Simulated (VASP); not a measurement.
Here is a VASP 6.6.1 calculation.

File INCAR:

```
  ALGO = Normal
  EDIFF = 1E-6
  ENCUT = 500
  GGA = PS
  GGA_COMPAT = F
  ISIF = 2
  ISMEAR = 0
  LASPH = T
  LCHARG = F
  LREAL = F
  LWAVE = F
  NBANDS = 16
  NELM = 120
  PREC = Accurate
  SIGMA = 0.05
```

Contents of KPOINTS:

```
k-points
0
Gamma
  6 6 4
```

Contents of POSCAR:

```
HBr
1.0
    2.9070000000     -2.5840000000      0.0000000000
    2.9070000000      2.5840000000      0.0000000000
    0.0000000000      0.0000000000      5.8947000000
H Br
2 2
Direct
    0.9250000000      0.0750000000      0.8210000000
    0.0750000000      0.9250000000      0.3210000000
    0.7500000000      0.2500000000      0.0000000000
    0.2500000000      0.7500000000      0.5000000000
```

Potentials or basis: VASP PAW PBE potentials, release 64 (H, Br).

Launch:

```bash
$ cat potpaw_PBE.64/H/POTCAR potpaw_PBE.64/Br/POTCAR > POTCAR
$ mpirun -np 1 vasp_std > vasp.out
```

(1) What does it give for the largest force?

(2) Estimate the pressure.

(3) Estimate the band gap on the k mesh.

Results:

(1) 1.660 eV/Å.

(2) 2.8 GPa.

(3) 4.43 eV.

Caveat: this functional lacks dispersion, which holds the molecules together, so the pressure and a relaxed volume are unreliable; the PAW data sets were made with another functional, which shifts forces and pressure a little.

Timing: the PBEsol single point behind this (4 atoms in its input) took 37 s (wall time) on one MPI rank of AMD EPYC (Zen 3). The host was shared with other jobs, which can slow a run.
